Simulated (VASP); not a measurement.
Here is a VASP 6.6.1 calculation.

Contents of INCAR:

```
SYSTEM = Na
PREC = Accurate
ENCUT = 520
EDIFF = 1E-6
ISMEAR = -1
SIGMA = 0.1
LREAL = .False.
LASPH = .True.
NELM = 100
ALGO = Normal
ISIF = 2
LWAVE = .False.
LCHARG = .False.
GGA = CA
NBANDS = 22
```

File KPOINTS:

```
regular mesh
0
Gamma
  10 10 3
  0 0 0
```

The input POSCAR:

```
Na
1.0
    3.6249587456      0.0000000000      0.0000000000
   -1.8124793728      3.1393063613      0.0000000000
    0.0000000000      0.0000000000     11.7672830842
Na
4
Direct
    0.0000000000      0.0000000000      0.0000000000
    0.0000000000      0.0000000000      0.5000000000
    0.3333333333      0.6666666667      0.2500000000
    0.6666666667      0.3333333333      0.7500000000
```

Potentials or basis: VASP PAW LDA potentials, release 64 (Na_pv).

Launch:

```bash
$ cat potpaw_LDA.64/Na_pv/POTCAR > POTCAR
$ mpirun -np 1 vasp_std > vasp.out
```

(1) Predict the pressure.

(2) What does it give for the band gap on the k mesh?

Answers

(1) 0.0 GPa.

(2) zero (bands 14 and 15 overlap by 3.93 eV).

Time and hardware: the LDA single point behind this (4 atoms in its input) took 78 s (wall time) on one MPI rank of Intel Xeon 8259CL. The host was shared, so the time is rough.
